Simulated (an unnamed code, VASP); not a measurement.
# Two plane-wave programs on WS2

```
W S
1.0
     1.57900    0.91164    6.16333
    -1.57900    0.91164    6.16333
     0.00000   -1.82327    6.16333
W S
1 2
Direct
  0.94515 0.94515 0.10969
  0.75030 0.75030 0.75030
  0.58100 0.58100 0.58100
```

Alike in both runs: task single point; functional PBEsol; dispersion D3(BJ); k mesh 12 × 12 × 12; occupations gaussian, width 0.05 eV; no spin polarisation.

|  | VASP | unnamed code |
| --- | --- | --- |
| version | VASP 6.6.1 | unnamed code |
| potentials or method | VASP PAW PBE potentials, release 64 (W_sv, S) | scalar-relativistic, plane waves, PAW |
| plane-wave cutoff (eV) | 520 | 420 |
| valence electrons in the cell | 26 | 26 |

|  | VASP | unnamed code | unnamed code less VASP |
| --- | --- | --- | --- |
| gap on the k mesh at the Fermi level (eV) | 0.87 | 0.85 | -0.011 |
| least direct gap on the mesh (eV) | 0.93 | 0.92 | -0.011 |
| pressure (GPa) | 3.2 | 3.1 | -0.10 |
| traceless stress, the component that is largest in VASP (GPa) | -10.00 | -9.97 | +0.028 |
| rms of the force components (eV/Å) | 2.774 | 2.771 | -0.0036 |

VASP's potentials were made for PBE, not for PBEsol. Atom by atom the forces differ by 0.008 eV/Å (rms over components).

Spin-orbit coupling is off throughout.

Time and hardware:

|  | VASP | unnamed code |
| --- | --- | --- |
| wall time | not given | 39 s |
| run on | 1 core | 1 thread |
| processor | Intel Xeon 6975P-C (Granite Rapids) | AMD EPYC 7R43 (Zen 3) |
| launch command | `mpirun -np 1 vasp_std > vasp.out` | `dft run input.yaml --threads 1 --pin off --max-ram 2560MiB --backend cpu --events-out ev --progress --plain --runs-dir out` |

Each time is that of a single run on a shared host, so it is rough. A run may also have computed things that aren't shown. The unnamed code was a development build. These times show the scale of the cost.
